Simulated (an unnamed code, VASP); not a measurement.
# AlN in VASP and in the unnamed code

Contents of INCAR:

```
PREC = Accurate
ENCUT = 520
EDIFF = 1E-6
ISMEAR = 0
SIGMA = 0.05
LREAL = False
LASPH = True
NELM = 60
ALGO = Normal
ISIF = 2
LWAVE = False
LCHARG = False
GGA = CA
NBANDS = 26
```

Contents of KPOINTS:

```
Automatic mesh
0
Gamma
  8 6 4
```

POSCAR

```
AlN
1.0
   -1.6378403119      2.8368226349      0.0000000000
    0.0000000000      0.0000000000      4.1006264518
    4.9135209358      2.8368226349      0.0000000000
Al N
4 4
Direct
    0.3360842182      0.7500000000      0.1120280728
    1.0000000000      0.7500000000      0.6666666667
    0.0000000000      0.2500000000      0.3333333333
    0.5000000000      0.2500000000      0.8333333333
    0.5000000000      0.2500000000      0.1666666667
    1.0000000000      0.2500000000      0.6666666667
    0.0000000000      0.7500000000      0.3333333333
    0.5000000000      0.7500000000      0.8333333333
```

Input for the unnamed code:

```yaml
crystal:
  lattice:
    - [-1.6378403119, 2.8368226349, 0.0]
    - [0.0, 0.0, 4.1006264518]
    - [4.9135209358, 2.8368226349, 0.0]
  atoms:
    - { symbol: Al, position: [0.3360842182, 0.75, 0.1120280728] }
    - { symbol: Al, position: [1.0, 0.75, 0.6666666667] }
    - { symbol: Al, position: [0.0, 0.25, 0.3333333333] }
    - { symbol: Al, position: [0.5, 0.25, 0.8333333333] }
    - { symbol: "N", position: [0.5, 0.25, 0.1666666667] }
    - { symbol: "N", position: [1.0, 0.25, 0.6666666667] }
    - { symbol: "N", position: [0.0, 0.75, 0.3333333333] }
    - { symbol: "N", position: [0.5, 0.75, 0.8333333333] }
basis:
  ecutwfc: 420
kpoints:
  mp_grid: { grid: [8, 6, 4] }
hamiltonian:
  xc: lda
  pseudopotentials: { kind: paw, paw: { folder: soft_1 } }
scf:
  occupations: { method: gaussian, width: 0.05 }
output:
  forces: true
  stress: true
  eigenvalues: true
```

Alike in both runs: task single point; functional LDA; k mesh 8 × 6 × 4; occupations gaussian, width 0.05 eV; no spin polarisation.

```csv
,VASP,unnamed code
version,VASP 6.6.1,unnamed code
potentials or method,"VASP PAW LDA potentials, release 64 (Al, N), cutoff 520 eV","scalar-relativistic, plane waves, PAW"
valence electrons in the cell,32,32
```

The unnamed code gave:

```
gap on the k mesh at the Fermi level (eV)                     : 2.34
least direct gap on the mesh (eV)                             : 2.34
pressure (GPa)                                                : 8.7
traceless stress, the component that is largest in VASP (GPa) : 17.79
rms of the force components (eV/Å)                            : 1.750
```

What did VASP give for the same quantities?

gap on the k mesh at the Fermi level (eV): 2.34; least direct gap on the mesh (eV): 2.34; pressure (GPa): 9.6; traceless stress, the component that is largest in VASP (GPa): 18.58; rms of the force components (eV/Å): 1.785.

LDA's correlation is that of Perdew and Zunger in VASP and of Perdew and Wang (1992) in the unnamed code. Atom by atom the forces differ by 0.044 eV/Å (rms over components).

How long it took:

- unnamed code: 12 s of wall time on 2 threads of an Arm Neoverse N1, started by `dft run input.yaml --threads 2 --pin off --max-ram 4096MiB --backend cpu --events-out ev --progress --plain --runs-dir out`.

Each time is that of a single run on a shared host, so it is rough. A time includes anything else that the run computed. The unnamed code was a development build. These times show the scale of the cost.
